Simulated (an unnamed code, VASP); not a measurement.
One calculation of Cu, two programs

```
CELL_PARAMETERS angstrom
3.67348 0.00000 0.00000
0.00000 3.67348 0.00000
0.00000 0.00000 28.33275
ATOMIC_POSITIONS crystal
Cu 0.50000 0.50000 0.59694
Cu 0.00000 0.00000 0.57922
Cu 0.00000 0.50000 0.65204
Cu 0.50000 0.00000 0.65204
Cu 0.50000 0.50000 0.71549
Cu 0.00000 0.00000 0.71552
Cu 0.00000 0.50000 0.77636
Cu 0.50000 0.00000 0.77636
```

Alike in both runs: task single point; functional PBE; k mesh 10 × 10 × 1; occupations methfessel-paxton of order 1, width 0.1 eV; no spin polarisation.

|  | VASP | unnamed code |
| --- | --- | --- |
| version | VASP 6.6.1 | unnamed code |
| potentials or method | VASP PAW PBE potentials, release 64 (Cu) | scalar-relativistic, plane waves, PAW |
| plane-wave cutoff (eV) | 520 | 420 |
| valence electrons in the cell | 88 | 152 |

```tsv
	VASP	unnamed code	unnamed code less VASP
gap on the k mesh at the Fermi level (eV)	none	none	-
rms of the force components (eV/Å)	0.290	0.290	+0.0002
```

Atom by atom the forces differ by 0.013 eV/Å (rms over components). A gap of «none» marks a metal or a gap that the smearing closes. VASP's potentials hold 88 valence electrons a cell and the unnamed code's 152, so a difference there can come from the potentials and not from the codes. The unnamed code's warnings: xc potential rough in thin density.

Time and hardware:

- unnamed code: 9 s of wall time on 4 threads of an AMD EPYC 9R45 (Zen 5), started by `dft run input.yaml --threads 4 --pin off --max-ram 10240MiB --backend cpu --events-out ev --progress --plain --runs-dir out`.

Each time is that of a single run on a host shared with other jobs, which can slow it. A run may also have computed things that aren't shown. The unnamed code was a development build. These times show the scale of the cost.
